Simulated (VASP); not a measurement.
Crystal: CeHf3O8.

```
CELL_PARAMETERS angstrom
5.45202 0.00000 0.00000
0.00000 5.45202 0.00000
0.00000 0.00000 5.45202
ATOMIC_POSITIONS crystal
Ce 0.00000 0.00000 0.00000
Hf 0.50000 0.00000 0.50000
Hf 0.00000 0.50000 0.50000
Hf 0.50000 0.50000 0.00000
O 0.25000 0.25000 0.25000
O 0.75000 0.25000 0.75000
O 0.25000 0.75000 0.75000
O 0.75000 0.75000 0.25000
O 0.75000 0.75000 0.75000
O 0.25000 0.75000 0.25000
O 0.75000 0.25000 0.25000
O 0.25000 0.25000 0.75000
```

| Property | Result |
| --- | --- |
| Program | VASP 6.6.1 |
| Task | relaxation of cell and atoms |
| Functional | PBE |
| Potentials or basis | VASP PAW PBE potentials, release 64 (Ce, Hf_pv, O) |
| Cutoff | 600 eV |
| k mesh | 4 × 4 × 4 |
| Occupations | gaussian, width 0.1 eV |
| Spin | no spin polarisation |

At the start: pressure -25.5 GPa; volume 13.50 Å³/atom.

Problem. How do energy, volume and symmetry change on relaxing?

Solution. Over 8 steps the energy falls by 219.7 meV/atom and the volume is 11.51 Å³/atom (-14.8 %); space group Pm-3m (No. 221, to 0.1 Å) before and after.

The path:
```
step  energy change (eV)  largest force (eV/Å)  pressure (GPa)  volume (Å³)
   1              0.0000                1.3449          -25.48       162.06
   2              0.5639                0.1491           55.46       116.72
   3             -2.4676                1.0665            0.42       137.94
   4             -2.4717                1.0449            1.75       137.18
   5             -2.6262                0.2436            0.52       137.78
   6             -2.6350                0.0071            0.68       137.66
   7             -2.6349                0.0122           -0.75       138.50
   8             -2.6359                0.0021            0.00       138.07
```

Final structure:
```
Ce Hf O
1.0
     5.16856    0.00000    0.00000
     0.00000    5.16856    0.00000
     0.00000    0.00000    5.16856
Ce Hf O
1 3 8
Direct
  0.00000 0.00000 0.00000
  0.50000 0.00000 0.50000
  0.00000 0.50000 0.50000
  0.50000 0.50000 0.00000
  0.25752 0.25752 0.25752
  0.74248 0.25752 0.74248
  0.25752 0.74248 0.74248
  0.74248 0.74248 0.25752
  0.74248 0.74248 0.74248
  0.25752 0.74248 0.25752
  0.74248 0.25752 0.25752
  0.25752 0.25752 0.74248
```

Timing: the PBE cell relaxation behind this (12 atoms in its input) needed 29 min on one MPI rank of Intel Xeon Platinum 8259CL (Skylake/Cascade Lake). Launch command: `mpirun -np 1 vasp_std > vasp.out`. The host was shared with other jobs, which can slow a run.
